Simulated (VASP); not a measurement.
# Sc3PIr4 (P6/mmm) in VASP: single point with PBE

Aim: the single point of Sc3PIr4 with PBE.

Program: VASP 6.6.1. These are calculated values, not measurements. Logs are shortened: lines on timing, memory, paths and dates and some standing lists are left out, and cuts for length are marked.

### 1 The cell of the first run

It takes space group P6/mmm (No. 191, hexagonal). Conventional cell: a = 5.542 Å, b = 5.542 Å, c = 5.088 Å, α = 90.00°, β = 90.00°, γ = 120.00°. Sc (site symmetry mmm) has 2 Ir at 2.54 Å and 4 Sc at 2.77 Å and 2 P at 2.77 Å within 3.4 Å. P (site symmetry 6/mmm) has 2 Ir at 2.54 Å and 6 Sc at 2.77 Å within 3.4 Å. Ir (site symmetry mmm) has 2 Sc at 2.54 Å and 6 Ir at 2.77 Å within 3.4 Å. Ir (site symmetry 6/mmm) has 2 P at 2.54 Å and 6 Ir at 2.77 Å within 3.4 Å.

The cell was generated, and may not be a known phase.

### 2 Single point, PBE

Contents of INCAR:

```
PREC = Accurate ; ENCUT = 500
EDIFF = 1E-6 ; ISMEAR = 0
SIGMA = 0.2 ; LREAL = False
LASPH = True ; NELM = 120
ALGO = Normal ; ISIF = 2
LWAVE = False ; LCHARG = False
GGA = PE ; NBANDS = 47
GGA_COMPAT = False
```

Contents of KPOINTS:

```
Automatic mesh
0
Gamma
  3 3 3
```

Contents of POSCAR:

```
Sc3PIr4
1.0
    5.5415067898      0.0000000000      0.0000000000
   -2.7707533949      4.7990856552      0.0000000000
    0.0000000000      0.0000000000      5.0877660873
Sc P Ir
3 1 4
Direct
    0.5000000000      0.0000000000      0.5000000000
    0.0000000000      0.5000000000      0.5000000000
    0.5000000000      0.5000000000      0.5000000000
    0.0000000000      0.0000000000      0.5000000000
    0.5000000000      0.0000000000      0.0000000000
    0.0000000000      0.5000000000      0.0000000000
    0.5000000000      0.5000000000      0.0000000000
    0.0000000000      0.0000000000      0.0000000000
```

Potentials or basis: VASP PAW PBE potentials, release 64 (Sc_sv, P, Ir).

Run with:

```
$ cat potpaw_PBE.64/Sc_sv/POTCAR potpaw_PBE.64/P/POTCAR potpaw_PBE.64/Ir/POTCAR > POTCAR
$ mpirun -np 1 vasp_std > vasp.out
```

OUTCAR:

```text
PREC = Accurate
   ENCUT = 500
   EDIFF = 1E-6
   ISMEAR = 0
   LREAL = False
   LASPH = True
   NELM = 120
   ISIF = 2
   GGA = PE

 ion  position               nearest neighbor table
   1  0.500  0.000  0.500-   5 2.54   5 2.54   2 2.77   3 2.77   3 2.77   2 2.77   4 2.77   4 2.77

   2  0.000  0.500  0.500-   6 2.54   6 2.54   1 2.77   4 2.77   4 2.77   1 2.77   3 2.77   3 2.77

   3  0.500  0.500  0.500-   7 2.54   7 2.54   1 2.77   4 2.77   1 2.77   4 2.77   2 2.77   2 2.77
[... 7 lines left out ...]
   7  0.500  0.500  0.000-   3 2.54   3 2.54   8 2.77   5 2.77   5 2.77   8 2.77   6 2.77   6 2.77

   8  0.000  0.000  0.000-   4 2.54   4 2.54   7 2.77   6 2.77   6 2.77   7 2.77   5 2.77   5 2.77

  LATTYP: Found a hexagonal cell.
 ALAT       =     5.5415067898
 C/A-ratio  =     0.9181196163

  Lattice vectors:

 A1 = (   5.5415067898,   0.0000000000,   0.0000000000)
 A2 = (  -2.7707533949,   4.7990856552,   0.0000000000)
 A3 = (   0.0000000000,   0.0000000000,   5.0877660873)

Analysis of symmetry for initial positions (statically):
=====================================================================
 Subroutine PRICEL returns:
 Original cell was already a primitive cell.

 Routine SETGRP: Setting up the symmetry group for a
 hexagonal supercell.

 Subroutine GETGRP returns: Found 24 space group operations
 (whereof 24 operations were pure point group operations)
 out of a pool of 24 trial point group operations.

The static configuration has the point symmetry D_6h.

Analysis of symmetry for dynamics (positions and initial velocities):
=====================================================================
 Subroutine PRICEL returns:
 Original cell was already a primitive cell.

 Routine SETGRP: Setting up the symmetry group for a
 hexagonal supercell.

 Subroutine GETGRP returns: Found 24 space group operations
 (whereof 24 operations were pure point group operations)
 out of a pool of 24 trial point group operations.

The dynamic configuration has the point symmetry D_6h.

 Subroutine INISYM returns: Found 24 space group operations
 (whereof 24 operations are pure point group operations),
 and found     1 'primitive' translations
[... 86 lines left out ...]
   ENCUT  =  500.0 eV  36.75 Ry    6.06 a.u.  10.10 10.10  9.28*2*pi/ulx,y,z
   NELM   =    120;   NELMIN=  2; NELMDL= -5     # of ELM steps
   EDIFF  = 0.1E-05   stopping-criterion for ELM
   LREAL  =      F    real-space projection
   EDIFFG = 0.1E-04   stopping-criterion for IOM
   NSW    =      0    number of steps for IOM
   IBRION =     -1    ionic relax: 0-MD 1-quasi-New 2-CG
   NFREE  =      0    steps in history (QN), initial steepest desc. (CG)
   ISIF   =      2    stress and relaxation
   ISYM   =      2    0-nonsym 1-usesym 2-fastsym
   POTIM  = 0.5000    time-step for ionic-motion
   TEBEG  =    0.0;   TEEND  =   0.0 temperature during run
   PSTRESS=    0.0 pullay stress
   NELECT =      74.0000    total number of electrons
   NUPDOWN=      -1.0000    fix difference up-down
   EMIN   =  10.00;   EMAX   =-10.00  energy-range for DOS
   EFERMI =   0.00;   METHOD = LEGACY
   ISMEAR =     0;   SIGMA  =   0.20  broadening in eV -4-tet -1-fermi 0-gaus
   EFERMI_NEDOS =   21; number of points for ismear=-14 and -15
   IALGO  =     38    algorithm
   IMIX   =      4    mixing-type and parameters
     AMIX     =   0.40;   BMIX     =  1.00
     AMIX_MAG =   1.60;   BMIX_MAG =  1.00
  volume/ion in A,a.u.               =      16.91       114.14
  Fermi-wavevector in a.u.,A,eV,Ry     =   1.338795  2.529957 24.386719  1.792373
  Thomas-Fermi vector in A             =   2.467238
   LORBIT       =      0    0 simple, 1 ext, 2 COOP (PROOUT), +10 PAW based schemes
   GGA     = PE    functional components
   LHFCALC =     F    Hartree Fock is set to
   AEXX    =    0.0000 exact exchange contribution
   IVDW    =     0    specifies the selected vdW correction
   LEPSILON=     F    determine dielectric tensor
   LRPA    =     F    only Hartree local field effects (RPA)
 non-spin polarized calculation
 Gauss-broadening in eV      SIGMA  =   0.20
  energy-cutoff  :      500.00
  volume of cell :      135.30
 maximum number of plane-waves:      3457
   NGX = 21   NGY = 21   NGZ = 19

 number of electron      74.0000016 magnetization

 Free energy of the ion-electron system (eV)
  ---------------------------------------------------
  ext. energy  EPLUGINS =         0.00000000
  ---------------------------------------------------
  free energy    TOTEN  =       -60.44561140 eV

  energy without entropy =      -60.29897354  energy(sigma->0) =      -60.37229247

 E-fermi :   7.0182     XC(G=0): -12.0283

 val. band max:        7.0027717076   @ k =   0.3333   0.3333   0.0000
 cond. band min:       7.0283808899   @ k =   0.3333   0.3333   0.3333
 fundamental gap:      0.0256091824
 Fermi energy:         7.0182097987

 k-point     1 :       0.0000    0.0000    0.0000
  band No.  band energies     occupation
      1     -42.1995      2.00000
      2     -41.9998      2.00000
      3     -41.9998      2.00000
      4     -21.5975      2.00000
      5     -21.0940      2.00000
      6     -21.0940      2.00000
[... 289 lines left out ...]
     46       9.3361      0.00000
     47       9.6143      0.00000

------------------------ aborting loop because EDIFF is reached ----------------------------------------

  FORCE on cell =-STRESS in cart. coord.  units (eV):
  Direction    XX          YY          ZZ          XY          YZ          ZX
  --------------------------------------------------------------------------------------
  -------------------------------------------------------------------------------------
  Total        0.2278695      0.2278695      0.1987641      0.0000000     -0.0000000      0.0000000
  in kB        2.6982573      2.6982573      2.3536133      0.0000000     -0.0000000      0.0000000
  external PRESSURE =       2.5833760 kB  Pullay stress =       0.0000000 kB

 VOLUME and BASIS-vectors are now :
 -----------------------------------------------------------------------------
  energy-cutoff  :      500.00
  volume of cell :      135.30
      direct lattice vectors                 reciprocal lattice vectors
     5.541506790  0.000000000  0.000000000     0.180456334  0.104186513  0.000000000
    -2.770753395  4.799085655  0.000000000     0.000000000  0.208373026  0.000000000
     0.000000000  0.000000000  5.087766087     0.000000000  0.000000000  0.196549917

 POSITION                                       TOTAL-FORCE (eV/Angst)
 -----------------------------------------------------------------------------------
      2.77075      0.00000      2.54388        -0.000000      0.000000      0.000000
     -1.38538      2.39954      2.54388        -0.000000      0.000000      0.000000
      1.38538      2.39954      2.54388         0.000000      0.000000      0.000000
      0.00000      0.00000      2.54388        -0.000000      0.000000      0.000000
      2.77075      0.00000      0.00000        -0.000000      0.000000      0.000000
     -1.38538      2.39954      0.00000        -0.000000      0.000000      0.000000
      1.38538      2.39954      0.00000         0.000000      0.000000      0.000000
      0.00000      0.00000      0.00000        -0.000000      0.000000      0.000000
 -----------------------------------------------------------------------------------
    total drift:                               -0.000000      0.000000     -0.000000

  FREE ENERGIE OF THE ION-ELECTRON SYSTEM (eV)
  ---------------------------------------------------
  free  energy   TOTEN  =       -60.4456113994 eV

  energy  without entropy=      -60.2989735445  energy(sigma->0) =      -60.37229247
```

OSZICAR:

```text
N       E                     dE             d eps       ncg     rms          rms(c)
DAV:   1     0.107585792975E+04    0.10759E+04   -0.31176E+04   564   0.160E+03
DAV:   2     0.588604776523E+02   -0.10170E+04   -0.99632E+03   580   0.582E+02
DAV:   3    -0.529741614057E+02   -0.11183E+03   -0.10481E+03   906   0.201E+02
DAV:   4    -0.644718332227E+02   -0.11498E+02   -0.10949E+02   936   0.684E+01
DAV:   5    -0.650104735110E+02   -0.53864E+00   -0.52196E+00   944   0.147E+01    0.251E+01
DAV:   6    -0.614420086159E+02    0.35685E+01   -0.21680E+01   864   0.270E+01    0.116E+01
DAV:   7    -0.620970796988E+02   -0.65507E+00   -0.15109E+01   936   0.268E+01    0.117E+01
DAV:   8    -0.606434435018E+02    0.14536E+01   -0.16285E+01   920   0.140E+01    0.385E+00
DAV:   9    -0.604599434055E+02    0.18350E+00   -0.64201E-01   904   0.511E+00    0.116E+00
DAV:  10    -0.604521362736E+02    0.78071E-02   -0.92660E-02   952   0.194E+00    0.755E-01
DAV:  11    -0.604465639040E+02    0.55724E-02   -0.30509E-02   920   0.123E+00    0.420E-01
DAV:  12    -0.604456407181E+02    0.92319E-03   -0.56107E-03   912   0.493E-01    0.165E-01
DAV:  13    -0.604456235389E+02    0.17179E-04   -0.96234E-04   896   0.183E-01    0.854E-02
DAV:  14    -0.604456221704E+02    0.13685E-05   -0.22033E-04   880   0.801E-02    0.436E-02
DAV:  15    -0.604456119239E+02    0.10246E-04   -0.57105E-05   784   0.396E-02    0.127E-02
DAV:  16    -0.604456120695E+02   -0.14552E-06   -0.11567E-05   800   0.186E-02    0.464E-03
DAV:  17    -0.604456113994E+02    0.67006E-06   -0.77670E-07   408   0.734E-03
   1 F= -.60445611E+02 E0= -.60372292E+02  d E =-.146638E+00
```

Wall time 70 s (1 thread of Intel Xeon 8481C, shared host); peak memory 0.26 GiB.

What came out:

* Free energy: -60.4456 eV
* Pressure: 0.3 GPa
* Band gap on the k mesh: zero (bands 37 and 38 overlap by 0.31 eV)

Levels at points of the mesh, in eV from the Fermi level:
```csv
k point,band 35,band 36,band 37,band 38,band 39,band 40
"(0.00, 0.00, 0.00)",-0.37,-0.16,-0.16,0.17,1.56,1.56
```

Caveat: the k points lie up to 0.44 Å⁻¹ apart; spin-orbit coupling is left out, which moves the levels of the heavy elements.

The gap in the log of VASP goes by the Fermi energy; the results here count the filled bands.